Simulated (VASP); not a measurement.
Write the native input for VASP 6.6.1 that does the following.

```
Task                   : single point
Functional             : PBE
Potentials or basis    : VASP PAW PBE potentials, release 64 (Li_sv, H)
Cutoff                 : 520 eV
k mesh                 : 10 × 10 × 10
Occupations            : gaussian, width 0.02 eV
Spin                   : no spin polarisation
Dipole correction      : no
Further INCAR settings : ALGO = Normal; EDIFF = 1e-07; NBANDS = 9
```

The structure of LiH lies in POSCAR:

```
LiH
1.0
    0.0000000000      2.1424227389      2.1424227389
    2.1424227389      0.0000000000      2.1424227389
    2.1424227389      2.1424227389      0.0000000000
Li H
1 1
Direct
    0.7500000000      0.7500000000      0.7500000000
    0.5000000000      0.5000000000      0.5000000000
```

The cell was generated, and may not be a known phase.

These files were run (other wordings do the same):

INCAR

```
SYSTEM = LiH
PREC = Accurate ; ENCUT = 520
EDIFF = 1E-7 ; ISMEAR = 0
SIGMA = 0.02 ; LREAL = .FALSE.
LASPH = .TRUE. ; NELM = 60
ALGO = Normal ; ISIF = 2
LWAVE = .FALSE. ; LCHARG = .FALSE.
GGA = PE ; NBANDS = 9
```

KPOINTS

```
Automatic mesh
0
G
  10 10 10
  0 0 0
```

Potentials or basis: VASP PAW PBE potentials, release 64 (Li_sv, H).

Command:

```console
$ cat potpaw_PBE.64/Li_sv/POTCAR potpaw_PBE.64/H/POTCAR > POTCAR
$ mpirun -np 1 vasp_std > vasp.out
```

Results of the run:

| Item | Value |
| --- | --- |
| Band gap on the k mesh | 4.25 eV (least direct gap 5.28 eV) |

It took 8 s on 1 thread of Intel(R) Xeon(R) Platinum 8375C CPU @ 2.90GHz (Ice Lake), with other jobs on the host, peak memory 0.13 GiB.
